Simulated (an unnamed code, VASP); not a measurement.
## One calculation of P3C, two programs

File INCAR:

```
SYSTEM = P3C
PREC = Accurate
ENCUT = 600
EDIFF = 1E-7
ISMEAR = 0
SIGMA = 0.1
LREAL = .False.
LASPH = .True.
NELM = 120
ALGO = Normal
ISIF = 3
LWAVE = .False.
LCHARG = .False.
GGA = PE
IBRION = 2
NSW = 90
EDIFFG = -0.04
GGA_COMPAT = .False.
NELMIN = 4
```

KPOINTS

```
Automatic mesh
0
Gamma
  4 4 4
  0 0 0
```

File POSCAR:

```
P3C
1.0
   -2.6472025800      2.6472025800      2.6472025800
    2.6472025800     -2.6472025800      2.6472025800
    2.6472025800      2.6472025800     -2.6472025800
P C
3 1
Direct
    0.0000000000      0.5000000000      0.5000000000
    0.5000000000      0.0000000000      0.5000000000
    0.5000000000      0.5000000000      0.0000000000
    0.0000000000      0.0000000000      0.0000000000
```

Input for the unnamed code:

```yaml
crystal:
  lattice:
    - [-2.64720258, 2.64720258, 2.64720258]
    - [2.64720258, -2.64720258, 2.64720258]
    - [2.64720258, 2.64720258, -2.64720258]
  atoms:
    - { symbol: P, position: [0.0, 0.5, 0.5] }
    - { symbol: P, position: [0.5, 0.0, 0.5] }
    - { symbol: P, position: [0.5, 0.5, 0.0] }
    - { symbol: C, position: [0.0, 0.0, 0.0] }
basis:
  ecutwfc: 420
kpoints:
  mp_grid: { grid: [4, 4, 4] }
hamiltonian:
  xc: pbe
scf:
  occupations: { method: gaussian, width: 0.1 }
  lower_state_search: "off"
output:
  forces: true
  stress: true
  eigenvalues: true
relax:
  adjacent_minimum: "off"
  f_tol: 0.04
  max_steps: 70
  cell: { stress_tol: 0.4 }
```

Change from the starting cell: species swapped into the Sb3Au type (Im-3m, No. 229).

Alike in both runs: task relaxation of cell and atoms; functional PBE; k mesh 4 × 4 × 4; occupations gaussian, width 0.1 eV; no spin polarisation.

|  | VASP | unnamed code |
| --- | --- | --- |
| version | VASP 6.6.1 | unnamed code |
| potentials or method | VASP PAW PBE potentials, release 64 (P, C), cutoff 600 eV | scalar-relativistic, plane waves, PAW |
| valence electrons in the cell | 19 | 19 |

The unnamed code gave:

```
gap on the k mesh at the Fermi level, each at its own relaxed structure (eV) : none
relaxed volume (Å³/atom)                                                     : 12.00
relaxed length of the cell vector where the two differ most in proportion (Å)              : 3.966
```

Task: Estimate VASP's values.

Result: gap on the k mesh at the Fermi level, each at its own relaxed structure (eV): none; relaxed volume (Å³/atom): 11.97; relaxed length of the cell vector where the two differ most in proportion (Å): 3.962.

A gap of «none» marks a metal or a gap that the smearing closes.

The k mesh is coarse, so the values compare programs but aren't converged. Noted on VASP's run: the volume moved by over 15 %.

How long it took:

- unnamed code: 10 s of wall time on 1 thread of an Intel Xeon at 2.7 GHz, started by `dft run input.yaml --threads 1 --pin off --max-ram 2560MiB --backend cpu --events-out ev --progress --plain --runs-dir out`.

Each run was timed once on a host shared with other jobs, which can slow it. The unnamed code's time covers its whole relaxation, of 6 steps. The unnamed code was a development build.
